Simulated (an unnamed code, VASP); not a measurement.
**Pt in VASP and in the unnamed code**

```
CELL_PARAMETERS angstrom
2.77405 0.00000 0.00000
-1.38702 2.40239 0.00000
0.00000 0.00000 9.06004
ATOMIC_POSITIONS crystal
Pt 0.00000 0.00000 0.00000
Pt 0.00000 0.00000 0.50000
Pt 0.33333 0.66667 0.25000
Pt 0.66667 0.33333 0.75000
```

Alike in both runs: task relaxation of cell and atoms; functional PBE; k mesh 13 × 13 × 4; occupations fermi-dirac, width 0.05 eV; collinear spin.

|  | VASP | unnamed code |
| --- | --- | --- |
| version | VASP 6.6.1 | unnamed code |
| potentials or method | VASP PAW PBE potentials, release 64 (Pt) | plane waves (420 eV) with PAW, scalar-relativistic |
| plane-wave cutoff (eV) | 600 | 420 |
| valence electrons in the cell | 40 | 72 |

VASP gave:

```
net moment per atom (μB)                                                      : 0.00
relaxed volume (Å³/atom)                                                      : 15.66
relaxed length of the cell vector where the two differ most in proportion (Å) : 9.345
```

**Question.** Which values does the unnamed code return?

**Answer.** net moment per atom (μB): 0.00; relaxed volume (Å³/atom): 15.69; relaxed length of the cell vector where the two differ most in proportion (Å): 9.357.

VASP's potentials hold 40 valence electrons a cell and the unnamed code's 72, so a difference there can come from the potentials and not from the codes. The unnamed code's warnings: seeded moment not kept.

Spin-orbit coupling is off throughout.

How long it took:

|  | VASP | unnamed code |
| --- | --- | --- |
| wall time | not given | 40 s |
| run on | 1 core | 2 threads |
| processor | AMD EPYC 9R45 (Zen 5) | Intel Xeon 6975P-C (Granite Rapids) |
| launch command | `mpirun -np 1 vasp_std > vasp.out` | `dft run input.yaml --threads 2 --pin off --max-ram 6144MiB --backend cpu --events-out ev --progress --plain --runs-dir out` |

Each time is that of a single run on a shared host, so it is rough. The unnamed code's time covers its whole relaxation, of 7 steps. The unnamed code was a development build.
